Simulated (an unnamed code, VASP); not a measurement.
SnSe2 in VASP and in the unnamed code

File POSCAR:

```
SnSe2
1.0
    3.8251638404      0.0000000000      0.0000000000
   -1.9125819202      3.3126890594      0.0000000000
    0.0000000000      0.0000000000      6.2270561301
Sn Se
1 2
Direct
    0.0000000000      0.0000000000      0.0000000000
    0.3333333333      0.6666666667      0.2530760434
    0.6666666667      0.3333333333      0.7469239566
```

The input INCAR.step1:

```
ALGO     = Normal         # electronic algorithm
EDIFF    = 1E-5           # SCF threshold, eV
ENCUT    = 520            # plane-wave cutoff, eV
GGA      = PE             # functional
ISIF     = 2              # what is computed and relaxed
ISMEAR   = 0              # smearing method
LASPH    = True           # aspherical terms in the spheres
LCHARG   = False          # write CHGCAR
LREAL    = False          # projectors in reciprocal space
LWAVE    = True           # write WAVECAR
NBANDS   = 20             # bands
NELM     = 80             # most SCF steps
PREC     = Accurate       # precision mode
SIGMA    = 0.01           # smearing width, eV
```

The input INCAR.step2:

```
AEXX     = 0.75           # exact-exchange fraction
ALGO     = Normal         # electronic algorithm
EDIFF    = 1E-6           # SCF threshold, eV
ENCUT    = 520            # plane-wave cutoff, eV
GGA      = PE             # functional
ISIF     = 2              # what is computed and relaxed
ISMEAR   = 0              # smearing method
ISTART   = 1            
LASPH    = True           # aspherical terms in the spheres
LCHARG   = False          # write CHGCAR
LHFCALC  = True           # exact exchange
LREAL    = False          # projectors in reciprocal space
LWAVE    = False          # write WAVECAR
NBANDS   = 20             # bands
NELM     = 80             # most SCF steps
PREC     = Accurate       # precision mode
PRECFOCK = Normal       
SIGMA    = 0.01           # smearing width, eV
```

The input KPOINTS:

```
k-points
0
Gamma
  6 6 2
```

Input for the unnamed code:

```yaml
crystal:
  lattice:
    - [3.8251638404, 0.0, 0.0]
    - [-1.9125819202, 3.3126890594, 0.0]
    - [0.0, 0.0, 6.2270561301]
  atoms:
    - { symbol: Sn, position: [0.0, 0.0, 0.0] }
    - { symbol: Se, position: [0.3333333333, 0.6666666667, 0.2530760434] }
    - { symbol: Se, position: [0.6666666667, 0.3333333333, 0.7469239566] }
kpoints:
  mp_grid: { grid: [6, 6, 2] }
hamiltonian:
  xc: { exchange: pbe, correlation: pbe, exx: { coeff: 0.75 } }
scf:
  occupations: { method: fixed }
  n_extra_bands: 4
output:
  forces: true
  stress: true
  eigenvalues: true
```

Alike in both runs: task single point; functional PBE-based global hybrid with a share of 0.75 of exact exchange; k mesh 6 × 6 × 2; no spin polarisation.

|  | VASP | unnamed code |
| --- | --- | --- |
| version | VASP 6.6.1 | unnamed code |
| potentials or method | VASP PAW PBE potentials, release 64 (Sn_d, Se) | plane waves |
| plane-wave cutoff (eV) | 520 | 420 |
| occupations | gaussian, width 0.01 eV | fixed |
| valence electrons in the cell | 26 | 46 |

The unnamed code gave:

* gap on the k mesh at the Fermi level (eV): 5.02
* pressure (GPa): -5.5
* traceless stress, the component that is largest in VASP (GPa): -0.40
* rms of the force components (eV/Å): 0.526

Problem. Estimate VASP's values.

Solution. gap on the k mesh at the Fermi level (eV): 5.11; pressure (GPa): -6.2; traceless stress, the component that is largest in VASP (GPa): -0.31; rms of the force components (eV/Å): 0.549.

VASP's potentials were made for PBE, not for PBE-based global hybrid. Atom by atom the forces differ by 0.024 eV/Å (rms over components). VASP's potentials hold 26 valence electrons a cell and the unnamed code's 46, so a difference there can come from the potentials and not from the codes. The unnamed code's warnings: stress exchange threshold loose, stress scf threshold loose.

The k mesh is coarse, so the values compare programs but aren't converged.

Time and hardware:

|  | VASP | unnamed code |
| --- | --- | --- |
| wall time | not given | 36 s |
| run on | 1 core | 4 threads |
| processor | Intel Xeon 8259CL | Arm Neoverse N1 |
| launch command | `mpirun -np 1 vasp_std > vasp.out` | `dft run input.yaml --threads 4 --pin off --max-ram 3686MiB --backend cpu --events-out ev --progress --plain --runs-dir out` |

Each time is that of a single run on a shared host, so it is rough. A run may also have computed things that aren't shown. The unnamed code was a development build.
